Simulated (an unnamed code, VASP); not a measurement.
One calculation of ZnS, two programs

```
Zn S
1.0
     3.89191    0.00000    0.00000
    -1.94596    3.37050    0.00000
     0.00000    0.00000   17.57043
Zn S
6 6
Direct
  0.00000 0.00000 0.00003
  0.00000 0.00000 0.50003
  0.33333 0.66667 0.18179
  0.66667 0.33333 0.68179
  0.66667 0.33333 0.33328
  0.33333 0.66667 0.83328
  0.00000 0.00000 0.12511
  0.00000 0.00000 0.62511
  0.33333 0.66667 0.29164
  0.66667 0.33333 0.79164
  0.66667 0.33333 0.45813
  0.33333 0.66667 0.95813
```

Alike in both runs: task single point; functional PBEsol; k mesh 9 × 9 × 2; occupations gaussian, width 0.05 eV; no spin polarisation.

```csv
,VASP,unnamed code
version,VASP 6.6.1,unnamed code
potentials or method,"VASP PAW PBE potentials, release 64 (Zn, S)","scalar-relativistic, plane waves, PAW"
plane-wave cutoff (eV),520,520
valence electrons in the cell,108,108
```

VASP gave:

```
gap on the k mesh at the Fermi level (eV)                     : 1.86
least direct gap on the mesh (eV)                             : 1.86
pressure (GPa)                                                : 4.3
traceless stress, the component that is largest in VASP (GPa) : 16.89
rms of the force components (eV/Å)                            : 2.016
```

Question: What did the unnamed code give for the same quantities?

Answer: gap on the k mesh at the Fermi level (eV): 1.86; least direct gap on the mesh (eV): 1.86; pressure (GPa): 4.1; traceless stress, the component that is largest in VASP (GPa): 16.81; rms of the force components (eV/Å): 1.999.

VASP's potentials were made for PBE, not for PBEsol. Atom by atom the forces differ by 0.017 eV/Å (rms over components).

Run times:

- unnamed code: 15 s of wall time on 4 threads of an Arm Neoverse V1, started by `dft run input.yaml --threads 4 --pin off --max-ram 8192MiB --backend cpu --events-out ev --progress --plain --runs-dir out`.

Each time is that of a single run on a shared host, so it is rough. A time includes anything else that the run computed. The unnamed code was a development build. These times show the scale of the cost.
